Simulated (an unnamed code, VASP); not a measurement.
InP3: VASP beside the unnamed code

```
In P
1.0
     3.71122    2.20495    3.32084
    -3.71513    2.21668    3.31759
     0.00822   -4.31484    3.24952
In P
2 6
Cartesian
  -0.0081 0.0692 2.8687
  0.0763 -0.0264 7.1546
  2.1091 -1.0849 6.0317
  0.1227 2.5808 6.0001
  -1.9105 -1.1738 6.0479
  -2.0150 1.4891 3.8911
  2.0902 1.1499 3.6541
  -0.0161 -2.4388 3.8200
```

Change from the starting cell: kmesh displaced: [2, 2, 2] Gamma-centred.

Alike in both runs: task single point; functional PBEsol; k mesh 2 × 2 × 2; occupations gaussian, width 0.1 eV; no spin polarisation.

|  | VASP | unnamed code |
| --- | --- | --- |
| version | VASP 6.6.1 | unnamed code |
| potentials or method | VASP PAW PBE potentials, release 64 (In_d, P), cutoff 520 eV | scalar-relativistic, plane waves, PAW |
| valence electrons in the cell | 56 | 56 |

```tsv
	VASP	unnamed code	unnamed code less VASP
gap on the k mesh at the Fermi level (eV)	none	none	-
pressure (GPa)	4.8	4.8	+0.06
traceless stress, the component that is largest in VASP (GPa)	1.94	1.94	+0.008
rms of the force components (eV/Å)	1.135	1.146	+0.0110
```

VASP's potentials were made for PBE, not for PBEsol. Atom by atom the forces differ by 0.015 eV/Å (rms over components). A gap of «none» marks a metal or a gap that the smearing closes.

The k mesh is coarse, so the values compare programs but aren't converged.

Time and hardware:

- unnamed code: 4.2 s of wall time on 2 threads of an Intel Xeon at 2.5 GHz (Skylake/Cascade Lake), started by `dft run input.yaml --threads 2 --pin off --max-ram 5120MiB --backend cpu --events-out ev --progress --plain --runs-dir out`.

Each run was timed once on a shared host, so it is rough. A time includes anything else that the run computed. The unnamed code was a development build.
